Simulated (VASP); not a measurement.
# In2S (Amm2) in VASP: a series of runs

The runs below take In2S through relaxation of cell and atoms, single point, with PBE.

All numbers are computed with VASP 6.6.1; they aren't measurements. Logs are shortened: lines on timing, memory, paths and dates and some standing lists are left out, and cuts for length are marked.

### 1 The cell of the first run

It takes space group Amm2 (No. 38, orthorhombic). Conventional cell: a = 3.771 Å, b = 5.490 Å, c = 7.776 Å, α = 90.00°, β = 90.00°, γ = 90.00°. In (site symmetry mm2) has 2 S at 2.12 Å and 1 In at 2.73 Å within 2.8 Å. In (site symmetry mm2) has 2 S at 2.58 Å and 3 In at 2.73 to 2.98 Å within 3.4 Å. S (site symmetry mm2) has 4 In at 2.12 to 2.58 Å within 2.8 Å.

The cell was generated, and may not be a known phase.

### 2 Relaxation of cell and atoms, PBE

INCAR reads:

```
SYSTEM = In2S
PREC = Accurate ; ENCUT = 500
EDIFF = 1E-7 ; ISMEAR = 0
SIGMA = 0.15 ; LREAL = .False.
LASPH = .True. ; NELM = 120
ALGO = Normal ; ISIF = 3
LWAVE = .False. ; LCHARG = .False.
GGA = PE ; IBRION = 2
NSW = 36 ; EDIFFG = -0.08
GGA_COMPAT = .False. ; NELMIN = 4
```

KPOINTS reads:

```
Automatic mesh
0
Gamma
  4 3 3
  0 0 0
```

POSCAR reads:

```
In2S
1.0
    3.7709641800      0.0000000000      0.0000000000
    0.0000000000      2.7449041300      3.8879811800
    0.0000000000     -2.7449041300      3.8879811800
In S
2 1
Direct
    0.0000000000      0.2782524600      0.2782524600
    0.0000000000      0.6293769400      0.6293769400
    0.5000000000      0.4023459300      0.4023459300
```

Potentials or basis: VASP PAW PBE potentials, release 64 (In_d, S).

Started as:

```sh
$ cat potpaw_PBE.64/In_d/POTCAR potpaw_PBE.64/S/POTCAR > POTCAR
$ mpirun -np 1 vasp_std > vasp.out
```

OUTCAR:

```text
SYSTEM = In2S
   PREC = Accurate
   ENCUT = 500
   EDIFF = 1E-7
   ISMEAR = 0
   LREAL = .False.
   LASPH = .True.
   NELM = 120
   ISIF = 3
   GGA = PE
   IBRION = 2
   NSW = 36
   EDIFFG = -0.08
   NELMIN = 4

 ion  position               nearest neighbor table
   1  0.000  0.278  0.278-   3 2.12   3 2.12   2 2.73   2 2.98   2 2.98
   2  0.000  0.629  0.629-   3 2.58   3 2.58   1 2.73   1 2.98   1 2.98
   3  0.500  0.402  0.402-   1 2.12   1 2.12   2 2.58   2 2.58

  LATTYP: Found a base centered orthorhombic cell.
 ALAT       =     5.4898082600
 B/A-ratio  =     1.4164360560
 C/A-ratio  =     0.6869027116

  Lattice vectors:

 A1 = (   0.0000000000,   2.7449041300,  -3.8879811800)
 A2 = (   0.0000000000,   2.7449041300,   3.8879811800)
 A3 = (   3.7709641800,   0.0000000000,   0.0000000000)

Analysis of symmetry for initial positions (statically):
=====================================================================
 Subroutine PRICEL returns:
 Original cell was already a primitive cell.

 Routine SETGRP: Setting up the symmetry group for a
 base centered orthorhombic supercell.

 Subroutine GETGRP returns: Found  4 space group operations
 (whereof  4 operations were pure point group operations)
 out of a pool of  8 trial point group operations.

The static configuration has the point symmetry C_2v.

Analysis of symmetry for dynamics (positions and initial velocities):
=====================================================================
 Subroutine PRICEL returns:
 Original cell was already a primitive cell.

 Routine SETGRP: Setting up the symmetry group for a
 base centered orthorhombic supercell.

 Subroutine GETGRP returns: Found  4 space group operations
 (whereof  4 operations were pure point group operations)
 out of a pool of  8 trial point group operations.

The dynamic configuration has the point symmetry C_2v.

 Subroutine INISYM returns: Found  4 space group operations
 (whereof  4 operations are pure point group operations),
 and found     1 'primitive' translations

----------------------------------------------------------------------------------------

                                     Primitive cell

  volume of cell :      80.4885

  direct lattice vectors                    reciprocal lattice vectors
     3.770964180  0.000000000  0.000000000     0.265184168  0.000000000  0.000000000
     0.000000000  2.744904130  3.887981180     0.000000000  0.182155724  0.128601446
     0.000000000 -2.744904130  3.887981180     0.000000000 -0.182155724  0.128601446

  length of vectors
     3.770964180  4.759295782  4.759295782     0.265184168  0.222977666  0.222977666

  position of ions in fractional coordinates (direct lattice)
     0.000000000  0.278252460  0.278252460
     0.000000000  0.629376940  0.629376940
     0.500000000  0.402345930  0.402345930

  ion indices of the primitive-cell ions
   primitive index   ion index
                 1           1
                 2           2
                 3           3

----------------------------------------------------------------------------------------

 KPOINTS: Automatic mesh

Automatic generation of k-mesh.
 Grid dimensions read from file:
 generate k-points for:    4    3    3

 Generating k-lattice:

  Cartesian coordinates                     Fractional coordinates (reciprocal lattice)
     0.066296042  0.000000000  0.000000000     0.250000000  0.000000000  0.000000000
     0.000000000  0.060718575  0.042867149     0.000000000  0.333333333  0.000000000
     0.000000000 -0.060718575  0.042867149     0.000000000  0.000000000  0.333333333

  Length of vectors
     0.066296042  0.074325889  0.074325889

  Shift w.r.t. Gamma in fractional coordinates (k-lattice)
     0.000000000  0.000000000  0.000000000

 Subroutine IBZKPT returns following result:
 ===========================================

 Found     12 irreducible k-points:

 Following reciprocal coordinates:
            Coordinates               Weight
  0.000000  0.000000  0.000000      1.000000
  0.250000  0.000000  0.000000      2.000000
  0.500000  0.000000  0.000000      1.000000
  0.000000  0.333333  0.000000      4.000000
  0.250000  0.333333  0.000000      8.000000
  0.500000  0.333333  0.000000      4.000000
  0.000000  0.333333  0.333333      2.000000
  0.250000  0.333333  0.333333      4.000000
  0.500000  0.333333  0.333333      2.000000
  0.000000 -0.333333  0.333333      2.000000
  0.250000 -0.333333  0.333333      4.000000
  0.500000 -0.333333  0.333333      2.000000
   k-points           NKPTS =     12   k-points in BZ     NKDIM =     12   number of bands    NBANDS=     20
   number of dos      NEDOS =    301   number of ions     NIONS =      3
   total plane-waves  NPLWV =  36288
   dimension x,y,z NGX =    28 NGY =   36 NGZ =   36
   dimension x,y,z NGXF=    56 NGYF=   72 NGZF=   72
   ions per type =               2   1
   NGX,Y,Z   is equivalent  to a cutoff of  12.34, 12.58, 12.58 a.u.
   NGXF,Y,Z  is equivalent  to a cutoff of  24.69, 25.15, 25.15 a.u.
 SYSTEM =  In2S
   PREC   = accura    normal or accurate (medium, high low for compatibility)
   ISTART =      0    job   : 0-new  1-cont  2-samecut
   ICHARG =      2    charge: 1-file 2-atom 10-const
   ISPIN  =      1    spin polarized calculation?
   LNONCOLLINEAR =      F non collinear calculations
   LSORBIT =      F    spin-orbit coupling
   LASPH  =      T    aspherical Exc in radial PAW
   ENCUT  =  500.0 eV  36.75 Ry    6.06 a.u.   6.88  8.68  8.68*2*pi/ulx,y,z
   NELM   =    120;   NELMIN=  4; NELMDL= -5     # of ELM steps
   EDIFF  = 0.1E-06   stopping-criterion for ELM
   LREAL  =      F    real-space projection
   EDIFFG = -.8E-01   stopping-criterion for IOM
   NSW    =     36    number of steps for IOM
   IBRION =      2    ionic relax: 0-MD 1-quasi-New 2-CG
   NFREE  =      1    steps in history (QN), initial steepest desc. (CG)
   ISIF   =      3    stress and relaxation
   ISYM   =      2    0-nonsym 1-usesym 2-fastsym
   POTIM  = 0.5000    time-step for ionic-motion
   TEBEG  =    0.0;   TEEND  =   0.0 temperature during run
   PSTRESS=    0.0 pullay stress
   NELECT =      32.0000    total number of electrons
   NUPDOWN=      -1.0000    fix difference up-down
   EMIN   =  10.00;   EMAX   =-10.00  energy-range for DOS
   EFERMI =   0.00;   METHOD = LEGACY
   ISMEAR =     0;   SIGMA  =   0.15  broadening in eV -4-tet -1-fermi 0-gaus
   EFERMI_NEDOS =   21; number of points for ismear=-14 and -15
   IALGO  =     38    algorithm
   IMIX   =      4    mixing-type and parameters
     AMIX     =   0.40;   BMIX     =  1.00
     AMIX_MAG =   1.60;   BMIX_MAG =  1.00
  volume/ion in A,a.u.               =      26.83       181.05
  Fermi-wavevector in a.u.,A,eV,Ry     =   1.203779  2.274813 19.715997  1.449085
  Thomas-Fermi vector in A             =   2.339523
   LORBIT       =      0    0 simple, 1 ext, 2 COOP (PROOUT), +10 PAW based schemes
   GGA     = PE    functional components
   LHFCALC =     F    Hartree Fock is set to
   AEXX    =    0.0000 exact exchange contribution
   IVDW    =     0    specifies the selected vdW correction
   LEPSILON=     F    determine dielectric tensor
   LRPA    =     F    only Hartree local field effects (RPA)
 conjugate gradient relaxation of ions
 non-spin polarized calculation
 Gauss-broadening in eV      SIGMA  =   0.15
  energy-cutoff  :      500.00
  volume of cell :       80.49
 maximum number of plane-waves:      2066
 NGX is ok and might be reduce to    28

--------------------------------------- Ionic step        1  -------------------------------------------

 number of electron      32.0000004 magnetization

 Free energy of the ion-electron system (eV)
  ---------------------------------------------------
  ext. energy  EPLUGINS =         0.00000000
  ---------------------------------------------------
  free energy    TOTEN  =        -6.26667469 eV

  energy without entropy =       -6.24589120  energy(sigma->0) =       -6.25628294

 E-fermi :   6.2177     XC(G=0):  -9.0520

 val. band max:        6.2057225980   @ k =   0.2500   0.3333   0.3333
 cond. band min:       6.3255695115   @ k =   0.2500   0.3333   0.3333
 fundamental gap:      0.1198469135
 Fermi energy:         6.2177390625

 k-point     1 :       0.0000    0.0000    0.0000
  band No.  band energies     occupation
      1     -11.3751      2.00000
      2     -10.1076      2.00000
      3      -9.7578      2.00000
      4      -9.3891      2.00000
      5      -9.3793      2.00000
      6      -8.9275      2.00000
[... 12 lines left out ...]
     19      10.4029      0.00000
     20      10.9865      0.00000
[... 347 lines left out ...]
 POSITION                                       TOTAL-FORCE (eV/Angst)
 -----------------------------------------------------------------------------------
      0.00000      0.00000      2.14365         0.000000      0.000000     -0.192356
      0.00000      0.00000      5.51438         0.000000      0.000000     -0.255739
      2.24081      0.00000      3.61486         0.000000      0.000000      0.448095
 -----------------------------------------------------------------------------------
    total drift:                               -0.000000     -0.000000      0.000502

  FREE ENERGIE OF THE ION-ELECTRON SYSTEM (eV)
  ---------------------------------------------------
  free  energy   TOTEN  =        -9.4910048530 eV

  energy  without entropy=       -9.4687486445  energy(sigma->0) =       -9.47987675

[... ionic steps 4 to 10 ...]

--------------------------------------- Ionic step       11  -------------------------------------------

 number of electron      31.9999986 magnetization

------------------------ aborting loop because EDIFF is reached ----------------------------------------

  FORCE on cell =-STRESS in cart. coord.  units (eV):
  Direction    XX          YY          ZZ          XY          YZ          ZX
  --------------------------------------------------------------------------------------
  -------------------------------------------------------------------------------------
  Total        0.8455115     -0.0595212      0.8710850      0.0000000      0.0000000      0.0000000
  in kB       13.3955890     -0.9430056     13.8007540      0.0000000      0.0000000      0.0000000
  external PRESSURE =       8.7511125 kB  Pullay stress =       0.0000000 kB

 VOLUME and BASIS-vectors are now :
 -----------------------------------------------------------------------------
  energy-cutoff  :      500.00
  volume of cell :      101.13
      direct lattice vectors                 reciprocal lattice vectors
     3.792526602  0.000000000  0.000000000     0.263676463  0.000000000  0.000000000
     0.000000000  2.903205151  4.592317801     0.000000000  0.172223448  0.108877482
     0.000000000 -2.903205151  4.592317801     0.000000000 -0.172223448  0.108877482
[... 38 lines left out ...]
 POSITION                                       TOTAL-FORCE (eV/Angst)
 -----------------------------------------------------------------------------------
      0.00000      0.00000      2.15976         0.000000      0.000000      0.041596
      0.00000      0.00000      5.89766         0.000000      0.000000      0.089194
      1.92536      0.00000      4.05709         0.000000      0.000000     -0.130790
 -----------------------------------------------------------------------------------
    total drift:                               -0.000000     -0.000000     -0.001871

  FREE ENERGIE OF THE ION-ELECTRON SYSTEM (eV)
  ---------------------------------------------------
  free  energy   TOTEN  =        -9.8242939723 eV

  energy  without entropy=       -9.8164907802  energy(sigma->0) =       -9.82039238

--------------------------------------- Ionic step       13  -------------------------------------------

 number of electron      31.9999979 magnetization

 Free energy of the ion-electron system (eV)
  ---------------------------------------------------
  ext. energy  EPLUGINS =         0.00000000
  ---------------------------------------------------
  free energy    TOTEN  =        -9.82607227 eV

  energy without entropy =       -9.81865344  energy(sigma->0) =       -9.82236285

 E-fermi :   3.3412     XC(G=0):  -8.0684

 val. band max:        3.2416206603   @ k =   0.5000   0.3333   0.3333
 cond. band min:       3.3414256306   @ k =   0.5000   0.0000   0.0000
 fundamental gap:      0.0998049703
 Fermi energy:         3.3411718661

 k-point     1 :       0.0000    0.0000    0.0000
  band No.  band energies     occupation
      1     -11.3570      2.00000
      2     -11.0601      2.00000
      3     -11.0506      2.00000
      4     -11.0417      2.00000
      5     -10.9999      2.00000
      6     -10.9987      2.00000
[... 12 lines left out ...]
     19       8.0053      0.00000
     20       8.1986      0.00000
[... 273 lines left out ...]
 POSITION                                       TOTAL-FORCE (eV/Angst)
 -----------------------------------------------------------------------------------
      0.00000      0.00000      2.16512         0.000000      0.000000      0.012820
      0.00000      0.00000      5.90931         0.000000      0.000000      0.049711
      1.92274      0.00000      4.05082         0.000000      0.000000     -0.062531
 -----------------------------------------------------------------------------------
    total drift:                               -0.000000     -0.000000     -0.001483

  FREE ENERGIE OF THE ION-ELECTRON SYSTEM (eV)
  ---------------------------------------------------
  free  energy   TOTEN  =        -9.8260722661 eV

  energy  without entropy=       -9.8186534362  energy(sigma->0) =       -9.82236285

 reached required accuracy - stopping structural energy minimisation
```

Wall time 5.1 min (1 thread of Intel Xeon 8481C, shared host); peak memory 0.2 GiB.

What came out:

- Free energy: -9.8261 eV
- Relaxed volume: 34.37 Å³/atom
- Relaxed cell: a = 3.845 Å, b = 5.460 Å, c = 5.460 Å, α = 64.09°, β = 90.00°, γ = 90.00°
- Space group after relaxing (to 0.1 Å): Cmmm (No. 65)
- Energy gained by relaxing: 1186.5 meV/atom
- Ionic steps: 13
- Pressure after relaxing: 0.0 GPa
- Largest force after relaxing: 0.063 eV/Å
- Band gap on the k mesh: 0.10 eV (least direct gap 0.61 eV)

Forces in eV/Å, atoms in the order of the input:
```
In   0.000  0.000  0.013
In   0.000  0.000  0.050
S    0.000  0.000 -0.063
```

Step by step:
| step | energy change (eV) | largest force (eV/Å) | pressure (GPa) | volume (Å³) |
| --- | --- | --- | --- | --- |
| 1 | 0.0000 | 8.3971 | 26.61 | 80.49 |
| 2 | -1.6412 | 1.0822 | -3.72 | 140.06 |
| 3 | -3.2243 | 0.4481 | -0.96 | 105.79 |
| 4 | -3.2377 | 0.5176 | -0.55 | 104.51 |
| 5 | -3.2433 | 0.6284 | 0.09 | 102.70 |
| 6 | -3.2434 | 0.5980 | -0.08 | 103.17 |
| 7 | -3.3205 | 0.5376 | -0.08 | 103.59 |
| 8 | -3.5034 | 0.2450 | -0.32 | 104.42 |
| 9 | -3.3614 | 0.8129 | 0.01 | 104.01 |
| 10 | -3.5469 | 0.2251 | -0.63 | 104.59 |
| 11 | -3.5470 | 0.3210 | 0.88 | 101.13 |
| 12 | -3.5576 | 0.1308 | 0.08 | 102.83 |
| 13 | -3.5594 | 0.0625 | 0.02 | 103.11 |

Final structure:
```
In S
1.0
     3.84549    0.00000    0.00000
     0.00000    2.89673    4.62805
     0.00000   -2.89673    4.62805
In S
2 1
Direct
  0.00000 0.23391 0.23391
  0.00000 0.63842 0.63842
  0.50000 0.43764 0.43764
```

Caveat: the k points lie up to 0.43 Å⁻¹ apart in the final cell; the volume moved by over 15 % at a fixed basis, so the end points are rough; spin-orbit coupling is left out, which moves the levels of the heavy elements; the relaxation stopped at a loose force limit of 0.08 eV/Å, so its end isn't a converged minimum. A k mesh can miss the band edges.

(Part 1 of 2 ends here.)
